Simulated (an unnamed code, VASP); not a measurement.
## One calculation of OsPtC6N6, two programs

```
CELL_PARAMETERS angstrom
0.00000 5.17183 5.17183
5.17183 0.00000 5.17183
5.17183 5.17183 0.00000
ATOMIC_POSITIONS crystal
Os 0.50000 0.50000 0.50000
Pt 0.00000 0.00000 0.00000
C 0.80538 0.19462 0.19462
C 0.19462 0.80538 0.19462
C 0.19462 0.19462 0.80538
C 0.19462 0.80538 0.80538
C 0.80538 0.19462 0.80538
C 0.80538 0.80538 0.19462
N 0.69300 0.30700 0.30700
N 0.30700 0.69300 0.30700
N 0.30700 0.30700 0.69300
N 0.30700 0.69300 0.69300
N 0.69300 0.30700 0.69300
N 0.69300 0.69300 0.30700
```

Alike in both runs: functional PBE; k mesh 4 × 4 × 4; occupations gaussian, width 0.1 eV; collinear spin.

The unnamed code relaxed the structure, and its values are those at the end. VASP's run is a single point on that final structure, the one shown.

|  | VASP | unnamed code |
| --- | --- | --- |
| version | VASP 6.6.1 | unnamed code |
| potentials or method | VASP PAW PBE potentials, release 64 (Os, Pt, C, N) | scalar-relativistic, plane waves, PAW |
| plane-wave cutoff (eV) | 520 | 420 |
| valence electrons in the cell | 72 | 88 |

|  | VASP | unnamed code | unnamed code less VASP |
| --- | --- | --- | --- |
| gap on the k mesh at the Fermi level (eV) | 2.49 | 2.50 | +0.006 |
| least direct gap on the mesh (eV) | 2.51 | 2.52 | +0.006 |
| pressure (GPa) | 0.9 | 0.3 | -0.57 |
| rms of the force components (eV/Å) | 0.168 | 0.013 | -0.1555 |
| net moment per atom (μB) | 0.00 | 0.00 | 0.000 |

One of these differences is far larger than is usual between the two programs; its cause wasn't traced. VASP's potentials hold 72 valence electrons a cell and the unnamed code's 88, so a difference there can come from the potentials and not from the codes. The unnamed code's warnings: seeded moment not kept.

Neither program's run includes spin-orbit coupling. Noted on VASP's run: the standard files for N, O and F lose accuracy on very short bonds.

Cost of the runs:

- unnamed code: 75 s of wall time on 1 thread of an Arm Neoverse V2, started by `dft run input.yaml --threads 1 --pin off --max-ram 2560MiB --backend cpu --events-out ev --progress --plain --runs-dir out`.

Each run was timed once on a shared host, so it is rough. The unnamed code's time covers its whole relaxation, of 4 steps. The unnamed code was a development build. These times show the scale of the cost.
